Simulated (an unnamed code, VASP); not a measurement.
KGe5 in VASP and in the unnamed code

```
K Ge
1.0
    -2.97975    2.97975    5.35083
     2.97975   -2.97975    5.35083
     2.97975    2.97975   -5.35083
K Ge
1 5
Direct
  0.50000 0.50000 0.00000
  0.00000 0.00000 0.00000
  0.00640 0.79131 0.21509
  0.20869 0.42378 0.21509
  0.20869 0.99360 0.78491
  0.57622 0.79131 0.78491
```

Alike in both runs: functional PBE; k mesh 4 × 4 × 4; occupations gaussian, width 0.1 eV; no spin polarisation.

The unnamed code relaxed the structure, and its values are those at the end. VASP's run is a single point on that final structure, the one shown.

|  | VASP | unnamed code |
| --- | --- | --- |
| version | VASP 6.6.1 | unnamed code |
| potentials or method | VASP PAW PBE potentials, release 64 (K_sv, Ge_d) | scalar-relativistic, plane waves, PAW |
| plane-wave cutoff (eV) | 520 | 420 |
| valence electrons in the cell | 79 | 79 |

|  | VASP | unnamed code | unnamed code less VASP |
| --- | --- | --- | --- |
| gap on the k mesh at the Fermi level (eV) | none | none | - |
| pressure (GPa) | 0.2 | 0.2 | +0.01 |
| rms of the force components (eV/Å) | 0.019 | 0.018 | -0.0006 |

A gap of «none» marks a metal or a gap that the smearing closes. With one functional, cell and mesh, what is left measures potentials, basis and numerics.

The k mesh is coarse, so the values compare programs but aren't converged.

How long it took:

- unnamed code: 64 s of wall time on 1 thread of an Arm Neoverse V1, started by `dft run input.yaml --threads 1 --pin off --max-ram 2560MiB --backend cpu --events-out ev --progress --plain --runs-dir out`.

Each time is that of a single run on a shared host, so it is rough. The unnamed code's time covers its whole relaxation, of 6 steps. The unnamed code was a development build. These times show the scale of the cost.
